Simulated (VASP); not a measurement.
Wanted: the native input for a VASP 6.6.1 run.

| Item | Value |
| --- | --- |
| Task | relaxation of cell and atoms |
| Functional | PBE |
| Potentials or basis | VASP PAW PBE potentials, release 64 (Ga_d, O) |
| Cutoff | 600 eV |
| k mesh | 6 × 6 × 4 |
| Occupations | gaussian, width 0.1 eV |
| Spin | collinear spin, ferromagnetic start |
| Starting moments | [0.0, 1.0, 1.0, 1.0, 1.0, 1.0] μB |
| Dipole correction | no |
| Further INCAR settings | ALGO = Normal; EDIFF = 1e-07; IBRION = 2; EDIFFG = -0.04; NSW = 90; ISIF = 3 |

The structure of GaO5 lies in POSCAR:

```
GaO5
1.0
    4.1706397600      0.0000000000      0.0000000000
   -2.0853198800      3.6118799800      0.0000000000
    0.0000000000      0.0000000000      4.2468198000
Ga O
1 5
Direct
    0.0000000000      0.0000000000      0.5000000000
    0.3333333300      0.6666666700      0.5838458000
    0.6666666700      0.3333333300      0.4161542000
    0.5000000000      0.0000000000      0.0000000000
    0.0000000000      0.5000000000      0.0000000000
    0.5000000000      0.5000000000      0.0000000000
```

The cell was generated, and may not be a known phase.

One way to write it, as run:

INCAR

```
SYSTEM = GaO5
PREC = Accurate ; ENCUT = 600
EDIFF = 1E-7 ; ISMEAR = 0
SIGMA = 0.1 ; LREAL = .False.
LASPH = .True. ; NELM = 200
ALGO = Normal ; ISIF = 3
LWAVE = .False. ; LCHARG = .False.
ISPIN = 2 ; MAGMOM = 0 1 1 1 1 1
LORBIT = 11 ; GGA = PE
IBRION = 2 ; NSW = 90
EDIFFG = -0.04 ; GGA_COMPAT = .False.
NELMIN = 4
```

KPOINTS

```
regular mesh
0
Gamma
  6 6 4
  0 0 0
```

Potentials or basis: VASP PAW PBE potentials, release 64 (Ga_d, O).

Command:

```console
$ cat potpaw_PBE.64/Ga_d/POTCAR potpaw_PBE.64/O/POTCAR > POTCAR
$ mpirun -np 1 vasp_std > vasp.out
```

It gave:

* Relaxed volume: 10.17 Å³/atom
* Relaxed cell: a = 3.486 Å, b = 3.486 Å, c = 5.801 Å, α = 90.00°, β = 90.00°, γ = 120.00°
* Space group after relaxing (to 0.1 Å): P-3m1 (No. 164)
* Energy gained by relaxing: 487.8 meV/atom
* Ionic steps: 18
* Pressure after relaxing: -0.4 GPa
* Largest force after relaxing: 0.039 eV/Å
* Net moment: 0.00 μB per cell
* Valence electrons inside the program's atomic spheres: Ga 11.31; O 4.87, 4.71 (each value once)

Caveat: the k points lie up to 0.35 Å⁻¹ apart in the final cell; a cell axis changed by over 15 % at a fixed basis, so the end point is rough.

Run time: 53 min on 1 thread of Oxide Virtual Turin-like Processor, on a shared host, peak memory 0.27 GiB.
